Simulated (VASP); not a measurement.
SiSn2Ge3:

```
CELL_PARAMETERS angstrom
5.57309 0.00000 0.00000
-2.78655 4.82644 0.00000
0.00000 0.00000 5.22447
ATOMIC_POSITIONS crystal
Si 0.00000 0.00000 0.00000
Sn 0.66667 0.33333 0.00000
Sn 0.33333 0.66667 0.00000
Ge 0.00000 0.50000 0.50000
Ge 0.50000 0.00000 0.50000
Ge 0.50000 0.50000 0.50000
```

The cell was generated, and may not be a known phase.

```yaml
Program: VASP 6.6.1
Task: relaxation of cell and atoms
Functional: PBE
Potentials_or_basis: VASP PAW PBE potentials, release 64 (Si, Sn_d, Ge_d)
Cutoff: 600 eV
k_mesh: 6 × 6 × 4
Occupations: gaussian, width 0.1 eV
Spin: no spin polarisation
```

At the start: pressure 0.8 GPa; volume 23.42 Å³/atom.

Task: How do energy, volume and symmetry change on relaxing?

Result: Over 7 steps the energy falls by 14.1 meV/atom and the volume is 23.71 Å³/atom (+1.2 %); space group P6/mmm (No. 191, to 0.1 Å) before and after.

Step by step:
```tsv
step	energy change (eV)	largest force (eV/Å)	pressure (GPa)	volume (Å³)
1	0.0000	0.0000	0.76	140.53
2	-0.0615	0.0000	-0.26	142.77
3	-0.0761	0.0000	-0.95	144.92
4	-0.0779	0.0000	-0.81	144.36
5	-0.0832	0.0000	0.14	141.91
6	-0.0841	0.0000	-0.12	142.57
7	-0.0844	0.0000	-0.01	142.23
```

Final structure:
```cif
data_structure
_symmetry_space_group_name_H-M 'P 1'
_symmetry_Int_Tables_number 1
_cell_length_a 5.4908
_cell_length_b 5.4908
_cell_length_c 5.4476
_cell_angle_alpha 90.000
_cell_angle_beta 90.000
_cell_angle_gamma 120.000
_cell_volume 142.23
loop_
_atom_site_label
_atom_site_type_symbol
_atom_site_fract_x
_atom_site_fract_y
_atom_site_fract_z
_atom_site_occupancy
Si1 Si 0.00000 0.00000 0.00000 1
Sn1 Sn 0.66667 0.33333 0.00000 1
Sn2 Sn 0.33333 0.66667 0.00000 1
Ge1 Ge 0.00000 0.50000 0.50000 1
Ge2 Ge 0.50000 0.00000 0.50000 1
Ge3 Ge 0.50000 0.50000 0.50000 1
```

The PBE cell relaxation behind this (6 atoms in its input) took 7 min on one MPI rank of Intel Xeon 6975P-C (Granite Rapids). Launch command: `mpirun -np 1 vasp_std > vasp.out`. The host was shared with other jobs.
